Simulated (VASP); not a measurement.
CdF2: single point with PBEsol

The system is CdF2.

```
Cd F
1.0
     0.00000    2.69217    2.69217
     2.69217    0.00000    2.69217
     2.69217    2.69217    0.00000
Cd F
1 2
Cartesian
  0.0000 0.0000 0.0000
  4.0383 4.0383 4.0383
  1.3461 1.3461 1.3461
```

```yaml
Program: VASP 6.6.1
Task: single point
Functional: PBEsol
Potentials_or_basis: VASP PAW PBE potentials, release 64 (Cd, F)
Cutoff: 520 eV
k_mesh: 9 × 9 × 9
Occupations: fermi-dirac, width 0.05 eV
Spin: no spin polarisation
```

| Quantity | Value |
| --- | --- |
| Pressure | 0.8 GPa |
| Band gap on the k mesh | 2.94 eV (least direct gap 3.40 eV) |

Levels at points of the mesh, in eV from the valence-band top:
| k point | band 11 | band 12 | band 13 | band 14 | band 15 | band 16 |
| --- | --- | --- | --- | --- | --- | --- |
| (0.00, 0.00, 0.00) | -0.46 | -0.46 | -0.46 | 2.94 | 12.54 | 12.54 |

Run time: 16 s on 1 thread of Intel(R) Xeon(R) Platinum 8488C (Sapphire Rapids), on a shared host, peak memory 0.16 GiB.

Caveat: the PAW data sets were made with another functional, which shifts forces and pressure a little; an odd mesh through Γ misses points on the zone boundary, where band edges can lie. A hybrid or GW would open this gap; PBEsol tends to underestimate it.
